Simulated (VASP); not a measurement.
Write the native input for VASP 6.6.1 that does the following.

```
Task                   : single point
Functional             : PBE
Potentials or basis    : VASP PAW PBE potentials, release 64 (Pa, S)
Cutoff                 : 520 eV
k mesh                 : 8 × 8 × 8
Occupations            : gaussian, width 0.05 eV
Spin                   : collinear spin
Starting moments       : [0.47, -0.03] μB
Hubbard terms          : Pa f U = 3.0 eV
Dipole correction      : no
Further INCAR settings : ALGO = Normal; EDIFF = 1e-06; NBANDS = 20
```

The structure of PaS lies in POSCAR:

```
PaS
1.0
    0.0000000000      3.1314127179      3.1314127179
    3.1314127179      0.0000000000      3.1314127179
    3.1314127179      3.1314127179      0.0000000000
Pa S
1 1
Direct
    0.0000000000      0.0000000000      0.0000000000
    0.2500000000      0.2500000000      0.2500000000
```

These files were run (other wordings do the same):

INCAR

```
SYSTEM = PaS
PREC = Accurate ; ENCUT = 520
EDIFF = 1E-6 ; ISMEAR = 0
SIGMA = 0.05 ; LREAL = .FALSE.
LASPH = .TRUE. ; NELM = 150
ALGO = Normal ; ISIF = 2
LWAVE = .FALSE. ; LCHARG = .TRUE.
ISPIN = 2 ; MAGMOM = 0.47 -0.03
LORBIT = 11 ; LMAXMIX = 6
LDAU = .TRUE. ; LDAUTYPE = 2
LDAUL = 3 -1 ; LDAUU = 3 0
LDAUJ = 0 0 ; LDAUPRINT = 1
GGA = PE ; LELF = .TRUE.
LVHAR = .TRUE. ; NBANDS = 20
```

KPOINTS

```
Automatic mesh
0
G
  8 8 8
  0 0 0
```

Potentials or basis: VASP PAW PBE potentials, release 64 (Pa, S).

Command:

```sh
$ cat potpaw_PBE.64/Pa/POTCAR potpaw_PBE.64/S/POTCAR > POTCAR
$ mpirun -np 1 vasp_std > vasp.out
```

It gave:

- Pressure: -1.8 GPa
- Net moment: 1.17 μB per cell
- Site moments: Pa +1.07; S -0.04 μB
- Valence electrons inside the program's atomic spheres: Pa 10.44; S 3.77

Wall time 82 s on 1 thread of Intel(R) Xeon(R) Platinum 8559C (Emerald Rapids) (shared host), peak memory 0.28 GiB.
